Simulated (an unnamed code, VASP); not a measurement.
**Two plane-wave programs on BaMo**

```
CELL_PARAMETERS angstrom
2.26054 -5.73567 0.00000
2.26054 5.73567 0.00000
0.00000 0.00000 4.37833
ATOMIC_POSITIONS crystal
Ba 0.86200 0.13800 0.75000
Ba 0.13800 0.86200 0.25000
Mo 0.58300 0.41700 0.75000
Mo 0.41700 0.58300 0.25000
```

Alike in both runs: task single point; functional PBE; k mesh 4 × 4 × 4; occupations gaussian, width 0.1 eV; no spin polarisation.

|  | VASP | unnamed code |
| --- | --- | --- |
| version | VASP 6.6.1 | unnamed code |
| potentials or method | VASP PAW PBE potentials, release 64 (Ba_sv, Mo_sv) | scalar-relativistic, plane waves, PAW |
| plane-wave cutoff (eV) | 520 | 420 |
| valence electrons in the cell | 48 | 48 |

VASP gave:

| Item | Value |
| --- | --- |
| gap on the k mesh at the Fermi level (eV) | none |
| pressure (GPa) | 0.7 |
| traceless stress, the component that is largest in VASP (GPa) | 6.96 |
| rms of the force components (eV/Å) | 1.422 |

Q: Estimate the unnamed code's values.

A: gap on the k mesh at the Fermi level (eV): none; pressure (GPa): -0.5; traceless stress, the component that is largest in VASP (GPa): 6.95; rms of the force components (eV/Å): 1.418.

Atom by atom the forces differ by 0.008 eV/Å (rms over components). A gap of «none» marks a metal or a gap that the smearing closes. With one functional, cell and mesh, what is left measures potentials, basis and numerics.

The k mesh is coarse, so the values compare programs but aren't converged. Neither program's run includes spin-orbit coupling.

Time and hardware:

|  | VASP | unnamed code |
| --- | --- | --- |
| wall time | not given | 4.1 s |
| run on | 1 core | 1 thread |
| processor | Intel Xeon 8259CL | Intel Xeon Platinum 8375C (Ice Lake) |
| launch command | `mpirun -np 1 vasp_std > vasp.out` | `dft run input.yaml --threads 1 --pin off --max-ram 2560MiB --backend cpu --events-out ev --progress --plain --runs-dir out` |

Each run was timed once on a host shared with other jobs, which can slow it. A time includes anything else that the run computed. The unnamed code was a development build. These times show the scale of the cost.
